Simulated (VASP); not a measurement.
# Zr3S2 in VASP: a series of runs, part 2 of 2

VASP 6.6.1. The steps go on from the part before.

## Step 4: Single point, PBE

INCAR

```
ALGO = Normal ; EDIFF = 1E-6
ENCUT = 500 ; GGA = PE
GGA_COMPAT = F ; ISIF = 2
ISMEAR = 0 ; LASPH = T
LCHARG = F ; LREAL = F
LWAVE = F ; NBANDS = 32
NELM = 120 ; PREC = Accurate
SIGMA = 0.2
```

KPOINTS

```
k-points
0
Gamma
  5 5 2
```

POSCAR

```
Zr3S2
1.0
    3.0998627445     -1.7966349140     -0.0058163013
    3.0998627445      1.7966349140     -0.0058163013
   -0.0422481921      0.0000000000      8.7108485447
Zr S
3 2
Direct
    0.0000000000      0.0000000000      0.5000000000
    0.6709973030      0.6709973030      0.8514927515
    0.3290026970      0.3290026970      0.1485072485
    0.6643533985      0.6643533985      0.3213858488
    0.3356466015      0.3356466015      0.6786141512
```

Potentials or basis: VASP PAW PBE potentials, release 64 (Zr_sv, S).

Launch:

```bash
$ cat potpaw_PBE.64/Zr_sv/POTCAR potpaw_PBE.64/S/POTCAR > POTCAR
$ mpirun -np 1 vasp_std > vasp.out
```

OUTCAR:

```text
EDIFF = 1E-6
   ENCUT = 500
   GGA = PE
   ISIF = 2
   ISMEAR = 0
   LASPH = T
   LREAL = F
   NELM = 120
   PREC = Accurate

 ion  position               nearest neighbor table
   1  0.000  0.000  0.500-   4 2.59   5 2.59   4 2.59   4 2.59   5 2.59   5 2.59   2 3.69   3 3.69
                             3 3.70   2 3.70   3 3.70   2 3.70
   2  0.671  0.671  0.851-   5 2.56   5 2.56   5 2.56   3 3.29   3 3.29   3 3.36   1 3.69   1 3.70
                             1 3.70
   3  0.329  0.329  0.149-   4 2.56   4 2.56   4 2.56   2 3.29   2 3.29   2 3.36   1 3.69   1 3.70
                             1 3.70
   4  0.664  0.664  0.321-   3 2.56   3 2.56   3 2.56   1 2.59   1 2.59   1 2.59
   5  0.336  0.336  0.679-   2 2.56   2 2.56   2 2.56   1 2.59   1 2.59   1 2.59

  LATTYP: Found a base centered monoclinic cell.
 ALAT       =     6.1997364022
 B/A-ratio  =     0.5795842912
 C/A-ratio  =     1.4050518332
 COS(beta)  =    -0.0067262845

  Lattice vectors:

 A1 = (   3.0998627445,  -1.7966349140,  -0.0058163013)
 A2 = (   3.0998627445,   1.7966349140,  -0.0058163013)
 A3 = (  -0.0422481921,   0.0000000000,   8.7108485447)

[... 175 lines left out ...]

 val. band max:        9.8488782958   @ k =  -0.4000   0.4000   0.5000
 cond. band min:       9.8632034989   @ k =   0.4000   0.0000  -0.0000
 fundamental gap:      0.0143252031
 Fermi energy:         9.8550432565

 k-point     1 :       0.0000    0.0000    0.0000
  band No.  band energies     occupation
      1     -40.1320      2.00000
      2     -39.3455      2.00000
      3     -39.3021      2.00000
      4     -18.3496      2.00000
      5     -18.0946      2.00000
      6     -18.0880      2.00000
[... 619 lines left out ...]
     31      12.7177      0.00000
     32      12.9677      0.00000

------------------------ aborting loop because EDIFF is reached ----------------------------------------

  FORCE on cell =-STRESS in cart. coord.  units (eV):
  Direction    XX          YY          ZZ          XY          YZ          ZX
  --------------------------------------------------------------------------------------
  -------------------------------------------------------------------------------------
  Total       -0.0451626      0.0062576      0.2751157      0.0000000      0.0000000     -0.0745394
  in kB       -0.7457630      0.1033304      4.5429422      0.0000000      0.0000000     -1.2308577
  external PRESSURE =       1.3001698 kB  Pullay stress =       0.0000000 kB

 VOLUME and BASIS-vectors are now :
 -----------------------------------------------------------------------------
  energy-cutoff  :      500.00
  volume of cell :       97.03
      direct lattice vectors                 reciprocal lattice vectors
     3.099862745 -1.796634914 -0.005816301     0.161298932 -0.278298054  0.000782310
     3.099862745  1.796634914 -0.005816301     0.161298932  0.278298054  0.000782310
    -0.042248192  0.000000000  8.710848545     0.000215401  0.000000000  0.114800423

 POSITION                                       TOTAL-FORCE (eV/Angst)
 -----------------------------------------------------------------------------------
     -0.02112      0.00000      4.35542        -0.000000      0.000000     -0.000000
      4.12403      0.00000      7.40942         0.007041     -0.000000      0.048116
      2.03345      0.00000      1.28980        -0.007041     -0.000000     -0.048116
      4.10523      0.00000      2.79182        -0.009074     -0.000000     -0.014505
      2.05225      0.00000      5.90740         0.009074     -0.000000      0.014505
 -----------------------------------------------------------------------------------
    total drift:                                0.000000     -0.000000      0.000000

  FREE ENERGIE OF THE ION-ELECTRON SYSTEM (eV)
  ---------------------------------------------------
  free  energy   TOTEN  =       -39.4799732647 eV

  energy  without entropy=      -39.3880177363  energy(sigma->0) =      -39.43399550
```

OSZICAR:

```text
N       E                     dE             d eps       ncg     rms          rms(c)
DAV:   1     0.436777382118E+03    0.43678E+03   -0.24614E+04  1152   0.143E+03
DAV:   2    -0.548981691407E+01   -0.44227E+03   -0.42573E+03  1384   0.405E+02
DAV:   3    -0.392743386977E+02   -0.33785E+02   -0.33082E+02  1784   0.890E+01
DAV:   4    -0.418981846349E+02   -0.26238E+01   -0.26120E+01  1736   0.219E+01
DAV:   5    -0.419809033553E+02   -0.82719E-01   -0.82687E-01  1640   0.395E+00    0.242E+01
DAV:   6    -0.397577081636E+02    0.22232E+01   -0.67727E+00  1408   0.156E+01    0.110E+01
DAV:   7    -0.400911887647E+02   -0.33348E+00   -0.36996E+00  1576   0.925E+00    0.601E+00
DAV:   8    -0.394718190027E+02    0.61937E+00   -0.12708E+00  1464   0.544E+00    0.257E+00
DAV:   9    -0.394877837127E+02   -0.15965E-01   -0.20839E-01  1648   0.184E+00    0.748E-01
DAV:  10    -0.394802508568E+02    0.75329E-02   -0.40993E-02  1408   0.820E-01    0.344E-01
DAV:  11    -0.394806388839E+02   -0.38803E-03   -0.75877E-03  1504   0.433E-01    0.146E-01
DAV:  12    -0.394799708744E+02    0.66801E-03   -0.19971E-03  1472   0.212E-01    0.345E-02
DAV:  13    -0.394799718015E+02   -0.92709E-06   -0.11461E-04  1552   0.564E-02    0.274E-02
DAV:  14    -0.394799744552E+02   -0.26537E-05   -0.12332E-05  1416   0.150E-02    0.171E-02
DAV:  15    -0.394799734538E+02    0.10014E-05   -0.79594E-06  1240   0.135E-02    0.551E-03
DAV:  16    -0.394799732647E+02    0.18907E-06   -0.56394E-07   920   0.411E-03
   1 F= -.39479973E+02 E0= -.39433996E+02  d E =-.919555E-01
```

Wall time 70 s (1 thread of Intel Xeon (Emerald Rapids), shared host); peak memory 0.23 GiB.

Results:

* Free energy: -39.4800 eV
* Pressure: 0.1 GPa
* Largest force: 0.049 eV/Å
* Band gap on the k mesh: zero (bands 24 and 25 overlap by 0.55 eV)

Forces on the atoms (eV/Å):
```
Zr   0.000  0.000  0.000
Zr   0.007  0.000  0.048
Zr  -0.007  0.000 -0.048
S   -0.009  0.000 -0.015
S    0.009  0.000  0.015
```

Stress tensor (GPa, compression positive):
```
-0.07  0.00 -0.12
 0.00  0.01  0.00
-0.12  0.00  0.45
```

Caveat: the k points lie up to 0.40 Å⁻¹ apart, too coarse for converged energies and pressures of a metal.

## Step 5: Overview

| cell | k mesh | smearing | gap on the mesh (eV) | pressure (GPa) | largest force (eV/Å) |
| --- | --- | --- | --- | --- | --- |
| a = 3.576, b = 3.576, c = 8.759 Å, angles 90.0, 90.0, 120.0°, 5 atoms, atomic positions A | 6 × 6 × 2 | gaussian 0.1 eV | none | 0.1 | 0.15 |
| a = 4.139, b = 4.139, c = 6.383 Å, angles 90.0, 90.0, 120.0°, 5 atoms, atomic positions B | 4 × 4 × 3 | gaussian 0.2 eV | none | 0.1 | 0.03 |
| a = 3.583, b = 3.583, c = 8.711 Å, angles 90.3, 90.3, 60.2°, 5 atoms, atomic positions C | 5 × 5 × 2 | gaussian 0.2 eV | none | 0.1 | 0.05 |

Alike in all rows: task single point; level PBE; potentials or basis VASP PAW PBE potentials, release 64 (Zr_sv, S); no spin polarisation; cutoff (eV) 500.

Caveats: some runs use coarse meshes.

Absolute energies hang on the potentials; compare differences alone.

The gap in the log of VASP goes by the Fermi energy; the results here count the filled bands.